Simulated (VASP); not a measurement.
# PmTe (Pm-3m) in VASP: further runs

Runs on PmTe. Level: LDA. Tasks: single point.

Program: VASP 6.6.1. These are calculated values, not measurements. Logs are shortened: lines on timing, memory, paths and dates and some standing lists are left out, and cuts for length are marked.

**1. The cell of the first run**

It takes space group Pm-3m (No. 221, cubic). The conventional cell has a = 3.763 Å, b = 3.763 Å, c = 3.763 Å, α = 90.00°, β = 90.00°, γ = 90.00°. Within 4.3 Å of Pm (site symmetry m-3m) lie 8 Te at 3.26 Å and 6 Pm at 3.76 Å. Within 4.3 Å of Te (site symmetry m-3m) lie 8 Pm at 3.26 Å and 6 Te at 3.76 Å.

**2. Single point, LDA, collinear spin, zero start**

File INCAR:

```
SYSTEM = PmTe
PREC = Accurate
ENCUT = 600
EDIFF = 1E-6
ISMEAR = 0
SIGMA = 0.05
LREAL = .False.
LASPH = .True.
NELM = 200
ALGO = Normal
ISIF = 2
LWAVE = .False.
LCHARG = .True.
ISPIN = 2
MAGMOM = 0 0
LORBIT = 11
NUPDOWN = 0.0
LMAXMIX = 6
GGA = CA
LELF = .True.
LVHAR = .True.
NBANDS = 22
GGA_COMPAT = .False.
```

File KPOINTS:

```
Automatic mesh
0
Gamma
  5 5 5
  0 0 0
```

File POSCAR:

```
PmTe
1.0
    3.7629149800      0.0000000000      0.0000000000
    0.0000000000      3.7629149800      0.0000000000
    0.0000000000      0.0000000000      3.7629149800
Pm Te
1 1
Direct
    0.0000000000      0.0000000000      0.0000000000
    0.5000000000      0.5000000000      0.5000000000
```

Potentials or basis: VASP PAW PBE potentials, release 64 (Pm, Te).

The run is started by

```
$ cat potpaw_PBE.64/Pm/POTCAR potpaw_PBE.64/Te/POTCAR > POTCAR
$ mpirun -np 1 vasp_std > vasp.out
```

OUTCAR:

```text
SYSTEM = PmTe
   PREC = Accurate
   ENCUT = 600
   EDIFF = 1E-6
   ISMEAR = 0
   LREAL = .False.
   LASPH = .True.
   NELM = 200
   ISIF = 2
   ISPIN = 2
   LORBIT = 11
   NUPDOWN = 0.0
   GGA = CA

 ion  position               nearest neighbor table
   1  0.000  0.000  0.000-   2 3.26   2 3.26   2 3.26   2 3.26   2 3.26   2 3.26   2 3.26   2 3.26

   2  0.500  0.500  0.500-   1 3.26   1 3.26   1 3.26   1 3.26   1 3.26   1 3.26   1 3.26   1 3.26

  LATTYP: Found a simple cubic cell.
 ALAT       =     3.7629149800

  Lattice vectors:

 A1 = (   3.7629149800,   0.0000000000,   0.0000000000)
 A2 = (   0.0000000000,   3.7629149800,   0.0000000000)
 A3 = (   0.0000000000,   0.0000000000,   3.7629149800)

Analysis of symmetry for initial positions (statically):
=====================================================================
 Subroutine PRICEL returns:
 Original cell was already a primitive cell.

 Routine SETGRP: Setting up the symmetry group for a
 simple cubic supercell.

 Subroutine GETGRP returns: Found 48 space group operations
 (whereof 48 operations were pure point group operations)
 out of a pool of 48 trial point group operations.

The static configuration has the point symmetry O_h .

Analysis of symmetry for dynamics (positions and initial velocities):
=====================================================================
 Subroutine PRICEL returns:
 Original cell was already a primitive cell.

 Routine SETGRP: Setting up the symmetry group for a
 simple cubic supercell.

 Subroutine GETGRP returns: Found 48 space group operations
 (whereof 48 operations were pure point group operations)
 out of a pool of 48 trial point group operations.

The dynamic configuration has the point symmetry O_h .

Analysis of structural, dynamic, and magnetic symmetry:
=====================================================================
 Subroutine PRICEL returns:
 Original cell was already a primitive cell.

 Routine SETGRP: Setting up the symmetry group for a
 simple cubic supercell.

 Subroutine GETGRP returns: Found 48 space group operations
 (whereof 48 operations were pure point group operations)
 out of a pool of 48 trial point group operations.

The overall configuration has the point symmetry O_h .

 Subroutine INISYM returns: Found 48 space group operations
 (whereof 48 operations are pure point group operations),
 and found     1 'primitive' translations

----------------------------------------------------------------------------------------

                                     Primitive cell

  volume of cell :      53.2811

  direct lattice vectors                    reciprocal lattice vectors
     3.762914980  0.000000000  0.000000000     0.265751420  0.000000000  0.000000000
     0.000000000  3.762914980  0.000000000     0.000000000  0.265751420  0.000000000
     0.000000000  0.000000000  3.762914980     0.000000000  0.000000000  0.265751420

  length of vectors
     3.762914980  3.762914980  3.762914980     0.265751420  0.265751420  0.265751420

  position of ions in fractional coordinates (direct lattice)
     0.000000000  0.000000000  0.000000000
     0.500000000  0.500000000  0.500000000

  ion indices of the primitive-cell ions
   primitive index   ion index
                 1           1
                 2           2

----------------------------------------------------------------------------------------

 KPOINTS: Automatic mesh

Automatic generation of k-mesh.
 Grid dimensions read from file:
 generate k-points for:    5    5    5

 Generating k-lattice:

  Cartesian coordinates                     Fractional coordinates (reciprocal lattice)
     0.053150284  0.000000000  0.000000000     0.200000000  0.000000000  0.000000000
     0.000000000  0.053150284  0.000000000     0.000000000  0.200000000  0.000000000
     0.000000000  0.000000000  0.053150284     0.000000000  0.000000000  0.200000000

  Length of vectors
     0.053150284  0.053150284  0.053150284

  Shift w.r.t. Gamma in fractional coordinates (k-lattice)
     0.000000000  0.000000000  0.000000000

 Subroutine IBZKPT returns following result:
 ===========================================

 Found     10 irreducible k-points:

 Following reciprocal coordinates:
            Coordinates               Weight
  0.000000  0.000000  0.000000      1.000000
  0.200000  0.000000  0.000000      6.000000
  0.400000  0.000000  0.000000      6.000000
  0.200000  0.200000  0.000000     12.000000
  0.400000  0.200000  0.000000     24.000000
  0.400000  0.400000  0.000000     12.000000
  0.200000  0.200000  0.200000      8.000000
  0.400000  0.200000  0.200000     24.000000
  0.400000  0.400000  0.200000     24.000000
  0.400000  0.400000  0.400000      8.000000
   k-points           NKPTS =     10   k-points in BZ     NKDIM =     10   number of bands    NBANDS=     22
   number of dos      NEDOS =    301   number of ions     NIONS =      2
   total plane-waves  NPLWV =  27000
   dimension x,y,z NGX =    30 NGY =   30 NGZ =   30
   dimension x,y,z NGXF=    60 NGYF=   60 NGZF=   60
   ions per type =               1   1
   NGX,Y,Z   is equivalent  to a cutoff of  13.25, 13.25, 13.25 a.u.
   NGXF,Y,Z  is equivalent  to a cutoff of  26.51, 26.51, 26.51 a.u.
 SYSTEM =  PmTe
   PREC   = accura    normal or accurate (medium, high low for compatibility)
   ISTART =      0    job   : 0-new  1-cont  2-samecut
   ICHARG =      2    charge: 1-file 2-atom 10-const
   ISPIN  =      2    spin polarized calculation?
   LNONCOLLINEAR =      F non collinear calculations
   LSORBIT =      F    spin-orbit coupling
   LASPH  =      T    aspherical Exc in radial PAW
   ENCUT  =  600.0 eV  44.10 Ry    6.64 a.u.   7.52  7.52  7.52*2*pi/ulx,y,z
   NELM   =    200;   NELMIN=  2; NELMDL= -5     # of ELM steps
   EDIFF  = 0.1E-05   stopping-criterion for ELM
   LREAL  =      F    real-space projection
   EDIFFG = 0.1E-04   stopping-criterion for IOM
   NSW    =      0    number of steps for IOM
   IBRION =     -1    ionic relax: 0-MD 1-quasi-New 2-CG
   NFREE  =      0    steps in history (QN), initial steepest desc. (CG)
   ISIF   =      2    stress and relaxation
   ISYM   =      2    0-nonsym 1-usesym 2-fastsym
   POTIM  = 0.5000    time-step for ionic-motion
   TEBEG  =    0.0;   TEEND  =   0.0 temperature during run
   PSTRESS=    0.0 pullay stress
   NELECT =      21.0000    total number of electrons
   NUPDOWN=       0.0000    fix difference up-down
   EMIN   =  10.00;   EMAX   =-10.00  energy-range for DOS
   EFERMI =   0.00;   METHOD = LEGACY
   ISMEAR =     0;   SIGMA  =   0.05  broadening in eV -4-tet -1-fermi 0-gaus
   EFERMI_NEDOS =   21; number of points for ismear=-14 and -15
   IALGO  =     38    algorithm
   IMIX   =      4    mixing-type and parameters
     AMIX     =   0.40;   BMIX     =  1.00
     AMIX_MAG =   1.60;   BMIX_MAG =  1.00
  volume/ion in A,a.u.               =      26.64       179.78
  Fermi-wavevector in a.u.,A,eV,Ry     =   1.200301  2.268240 19.602222  1.440723
  Thomas-Fermi vector in A             =   2.336141
   LORBIT       =     11    0 simple, 1 ext, 2 COOP (PROOUT), +10 PAW based schemes
   GGA     = CA    functional components
   LHFCALC =     F    Hartree Fock is set to
   AEXX    =    0.0000 exact exchange contribution
   IVDW    =     0    specifies the selected vdW correction
   LEPSILON=     F    determine dielectric tensor
   LRPA    =     F    only Hartree local field effects (RPA)
 spin polarized calculation
 Gauss-broadening in eV      SIGMA  =   0.05
  energy-cutoff  :      600.00
  volume of cell :       53.28
 maximum number of plane-waves:      1795
 NGX is ok and might be reduce to    30

 number of electron      21.0000003 magnetization      -0.0000000

 number of electron      21.0000003 magnetization       0.0000000

 Free energy of the ion-electron system (eV)
  ---------------------------------------------------
  ext. energy  EPLUGINS =         0.00000000
  ---------------------------------------------------
  free energy    TOTEN  =       -11.73303192 eV

  energy without entropy =      -11.65259391  energy(sigma->0) =      -11.69281291

 E-fermi :   8.5464     XC(G=0): -10.8987

 val. band max:        8.5454866995   @ k =   0.4000   0.2000   0.2000
 cond. band min:       8.5476585447   @ k =   0.4000   0.0000   0.0000
 fundamental gap:      0.0021718451
 Fermi energy:         8.5459708011

 spin component 1

 k-point     1 :       0.0000    0.0000    0.0000
  band No.  band energies     occupation
      1     -29.6440      1.00000
      2     -10.1513      1.00000
      3     -10.1513      1.00000
      4     -10.1513      1.00000
      5      -4.1083      1.00000
      6       7.1488      1.00000
[... 14 lines left out ...]
     21      12.3758      0.00000
     22      17.3382      0.00000

 k-point     2 :       0.2000    0.0000    0.0000
  band No.  band energies     occupation
      1     -29.6332      1.00000
      2     -10.3811      1.00000
      3     -10.1290      1.00000
      4     -10.1290      1.00000
      5      -3.6891      1.00000
      6       5.0348      1.00000
[... 14 lines left out ...]
     21      13.0796      0.00000
     22      15.4341      0.00000

 k-point     3 :       0.4000    0.0000    0.0000
  band No.  band energies     occupation
      1     -29.6157      1.00000
      2     -10.7176      1.00000
      3     -10.0925      1.00000
      4     -10.0925      1.00000
      5      -2.9005      1.00000
      6       3.0077      1.00000
[... 14 lines left out ...]
     21      14.0548      0.00000
     22      14.3535      0.00000
[... 126 lines left out ...]
 k-point     9 :       0.4000    0.4000    0.2000
  band No.  band energies     occupation
      1     -29.5787      1.00000
      2     -10.5369      1.00000
      3     -10.5167      1.00000
      4     -10.2135      1.00000
      5      -2.6483      1.00000
      6       4.1738      1.00000
[... 14 lines left out ...]
     21      15.1574      0.00000
     22      17.0992      0.00000

 k-point    10 :       0.4000    0.4000    0.4000
  band No.  band energies     occupation
      1     -29.5629      1.00000
      2     -10.4789      1.00000
      3     -10.4598      1.00000
      4     -10.4598      1.00000
      5      -2.2457      1.00000
      6       3.7497      1.00000
[... 14 lines left out ...]
     21      15.5196      0.00000
     22      16.2912      0.00000
 Fermi energy:         8.5463582361

 spin component 2

 k-point     1 :       0.0000    0.0000    0.0000
  band No.  band energies     occupation
      1     -29.6438      1.00000
      2     -10.1512      1.00000
      3     -10.1512      1.00000
      4     -10.1512      1.00000
      5      -4.1084      1.00000
      6       7.1487      1.00000
[... 14 lines left out ...]
     21      12.3757      0.00000
     22      17.3380      0.00000

 k-point     2 :       0.2000    0.0000    0.0000
  band No.  band energies     occupation
      1     -29.6331      1.00000
      2     -10.3811      1.00000
      3     -10.1289      1.00000
      4     -10.1289      1.00000
      5      -3.6892      1.00000
      6       5.0347      1.00000
[... 14 lines left out ...]
     21      13.0793      0.00000
     22      15.4339      0.00000

 k-point     3 :       0.4000    0.0000    0.0000
  band No.  band energies     occupation
      1     -29.6155      1.00000
      2     -10.7176      1.00000
      3     -10.0925      1.00000
      4     -10.0925      1.00000
      5      -2.9005      1.00000
      6       3.0075      1.00000
[... 14 lines left out ...]
     21      14.0547      0.00000
     22      14.3532      0.00000
[... 126 lines left out ...]
 k-point     9 :       0.4000    0.4000    0.2000
  band No.  band energies     occupation
      1     -29.5785      1.00000
      2     -10.5369      1.00000
      3     -10.5166      1.00000
      4     -10.2135      1.00000
      5      -2.6484      1.00000
      6       4.1737      1.00000
[... 14 lines left out ...]
     21      15.1572      0.00000
     22      17.0990      0.00000

 k-point    10 :       0.4000    0.4000    0.4000
  band No.  band energies     occupation
      1     -29.5627      1.00000
      2     -10.4789      1.00000
      3     -10.4598      1.00000
      4     -10.4598      1.00000
      5      -2.2458      1.00000
      6       3.7496      1.00000
[... 14 lines left out ...]
     21      15.5195      0.00000
     22      16.2910      0.00000

------------------------ aborting loop because EDIFF is reached ----------------------------------------

  FORCE on cell =-STRESS in cart. coord.  units (eV):
  Direction    XX          YY          ZZ          XY          YZ          ZX
  --------------------------------------------------------------------------------------
  -------------------------------------------------------------------------------------
  Total       -0.7792248     -0.7792248     -0.7792248      0.0000000      0.0000000      0.0000000
  in kB      -23.4315026    -23.4315026    -23.4315026      0.0000000      0.0000000      0.0000000
  external PRESSURE =     -23.4315026 kB  Pullay stress =       0.0000000 kB

 VOLUME and BASIS-vectors are now :
 -----------------------------------------------------------------------------
  energy-cutoff  :      600.00
  volume of cell :       53.28
      direct lattice vectors                 reciprocal lattice vectors
     3.762914980  0.000000000  0.000000000     0.265751420  0.000000000  0.000000000
     0.000000000  3.762914980  0.000000000     0.000000000  0.265751420  0.000000000
     0.000000000  0.000000000  3.762914980     0.000000000  0.000000000  0.265751420

 POSITION                                       TOTAL-FORCE (eV/Angst)
 -----------------------------------------------------------------------------------
      0.00000      0.00000      0.00000         0.000000      0.000000      0.000000
      1.88146      1.88146      1.88146         0.000000      0.000000      0.000000
 -----------------------------------------------------------------------------------
    total drift:                                0.000000     -0.000000     -0.000000

  FREE ENERGIE OF THE ION-ELECTRON SYSTEM (eV)
  ---------------------------------------------------
  free  energy   TOTEN  =       -11.7330319151 eV

  energy  without entropy=      -11.6525939100  energy(sigma->0) =      -11.69281291

 total charge

# of ion       s       p       d       f       tot
--------------------------------------------------
    1        1.997   5.526   0.512   4.326  12.361
    2        1.354   2.093   0.041   0.000   3.488
--------------------------------------------------
tot          3.351   7.619   0.553   4.326  15.849

 magnetization (x)

# of ion       s       p       d       f       tot
--------------------------------------------------
    1       -0.000  -0.000  -0.000   0.001   0.000
    2        0.000   0.000  -0.000   0.000   0.000
--------------------------------------------------
tot         -0.000  -0.000  -0.000   0.001   0.000
```

It took 48 s on 1 thread of Intel Xeon 8481C, shared host; peak memory 0.18 GiB.

Results:

| Item | Value |
| --- | --- |
| Free energy | -11.7330 eV |
| Pressure | -2.3 GPa |
| Net moment | 0.00 μB per cell |
| Valence electrons inside the program's atomic spheres | Pm 12.36; Te 3.49 |

Caveat: the magnetic or orbital state may not be the lowest; the PAW data sets were made with another functional, which shifts forces and pressure a little; spin-orbit coupling is left out, which moves the levels of the heavy elements; the total moment is fixed, so each spin has its own Fermi level; semilocal functionals describe open f shells poorly, which spoils levels, moments and volumes.

**3. Single point, LDA, collinear spin, ferromagnetic start**

File INCAR:

```
SYSTEM = PmTe
ALGO = Normal ; EDIFF = 1E-6
ENCUT = 600 ; GGA = CA
GGA_COMPAT = .FALSE. ; ISIF = 2
ISMEAR = 0 ; ISPIN = 2
LASPH = .TRUE. ; LCHARG = .FALSE.
LMAXMIX = 6 ; LORBIT = 11
LREAL = .FALSE. ; LWAVE = .FALSE.
MAGMOM = 1 0 ; NBANDS = 22
NELM = 200 ; NUPDOWN = 1.0
PREC = Accurate ; SIGMA = 0.05
```

File KPOINTS:

```
k-points
0
G
  5 5 5
  0 0 0
```

POSCAR is that of step 2.

Potentials or basis: VASP PAW PBE potentials, release 64 (Pm, Te).

The run is started by

```
$ cat potpaw_PBE.64/Pm/POTCAR potpaw_PBE.64/Te/POTCAR > POTCAR
$ mpirun -np 1 vasp_std > vasp.out
```

OUTCAR:

```text
SYSTEM = PmTe
   EDIFF = 1E-6
   ENCUT = 600
   GGA = CA
   ISIF = 2
   ISMEAR = 0
   ISPIN = 2
   LASPH = .TRUE.
   LORBIT = 11
   LREAL = .FALSE.
   NELM = 200
   NUPDOWN = 1.0
   PREC = Accurate

 ion  position               nearest neighbor table
   1  0.000  0.000  0.000-   2 3.26   2 3.26   2 3.26   2 3.26   2 3.26   2 3.26   2 3.26   2 3.26

   2  0.500  0.500  0.500-   1 3.26   1 3.26   1 3.26   1 3.26   1 3.26   1 3.26   1 3.26   1 3.26

  LATTYP: Found a simple cubic cell.
 ALAT       =     3.7629149800

  Lattice vectors:

[... 699 lines left out ...]

 VOLUME and BASIS-vectors are now :
 -----------------------------------------------------------------------------
  energy-cutoff  :      600.00
  volume of cell :       53.28
      direct lattice vectors                 reciprocal lattice vectors
     3.762914980  0.000000000  0.000000000     0.265751420  0.000000000  0.000000000
     0.000000000  3.762914980  0.000000000     0.000000000  0.265751420  0.000000000
     0.000000000  0.000000000  3.762914980     0.000000000  0.000000000  0.265751420

 POSITION                                       TOTAL-FORCE (eV/Angst)
 -----------------------------------------------------------------------------------
      0.00000      0.00000      0.00000         0.000000      0.000000      0.000000
      1.88146      1.88146      1.88146         0.000000      0.000000      0.000000
 -----------------------------------------------------------------------------------
    total drift:                                0.000000     -0.000000     -0.000000

  FREE ENERGIE OF THE ION-ELECTRON SYSTEM (eV)
  ---------------------------------------------------
  free  energy   TOTEN  =       -12.2710497997 eV

  energy  without entropy=      -12.2437845614  energy(sigma->0) =      -12.25741718

 total charge

# of ion       s       p       d       f       tot
--------------------------------------------------
    1        1.994   5.528   0.530   4.318  12.370
    2        1.356   2.097   0.038   0.000   3.491
--------------------------------------------------
tot          3.350   7.624   0.568   4.318  15.860

 magnetization (x)

# of ion       s       p       d       f       tot
--------------------------------------------------
    1       -0.009  -0.001  -0.112   1.416   1.292
    2       -0.002  -0.050  -0.009   0.000  -0.061
--------------------------------------------------
tot         -0.011  -0.052  -0.121   1.416   1.232
```

OSZICAR:

```text
N       E                     dE             d eps       ncg     rms          rms(c)
DAV:   1     0.167659105810E+03    0.16766E+03   -0.93803E+03   900   0.147E+03
DAV:   2     0.136371706334E+02   -0.15402E+03   -0.13959E+03   976   0.245E+02
[... 13 lines left out ...]
DAV:  16    -0.122711898093E+02   -0.29951E-03   -0.13934E-03  1264   0.122E-01    0.310E-01
DAV:  17    -0.122710122168E+02    0.17759E-03   -0.20027E-03  1196   0.296E-01    0.549E-02
DAV:  18    -0.122710467689E+02   -0.34552E-04   -0.16083E-04  1276   0.446E-02    0.720E-02
DAV:  19    -0.122710488362E+02   -0.20672E-05   -0.68071E-05  1046   0.567E-02    0.223E-02
DAV:  20    -0.122710499686E+02   -0.11324E-05   -0.10923E-05  1234   0.176E-02    0.113E-02
DAV:  21    -0.122710497997E+02    0.16880E-06   -0.29346E-06   488   0.774E-03
   1 F= -.12271050E+02 E0= -.12257417E+02  d E =-.272652E-01  mag=     1.0000
```

Wall time 38 s (1 thread of Intel Xeon 8481C, shared host); peak memory 0.19 GiB.

What came out:

| Quantity | Value |
| --- | --- |
| Free energy | -12.2710 eV |
| Pressure | -1.0 GPa |
| Net moment | 1.00 μB per cell |
| Site moments | Pm +1.29; Te -0.06 μB |
| Valence electrons inside the program's atomic spheres | Pm 12.37; Te 3.49 |

Caveat: the magnetic or orbital state may not be the lowest; the PAW data sets were made with another functional, which shifts forces and pressure a little; spin-orbit coupling is left out, which moves the levels of the heavy elements; the total moment is fixed, so each spin has its own Fermi level and the state may be an excited one; semilocal functionals describe open f shells poorly, which spoils levels, moments and volumes. The state reached can hang on the start; a lower one may exist.
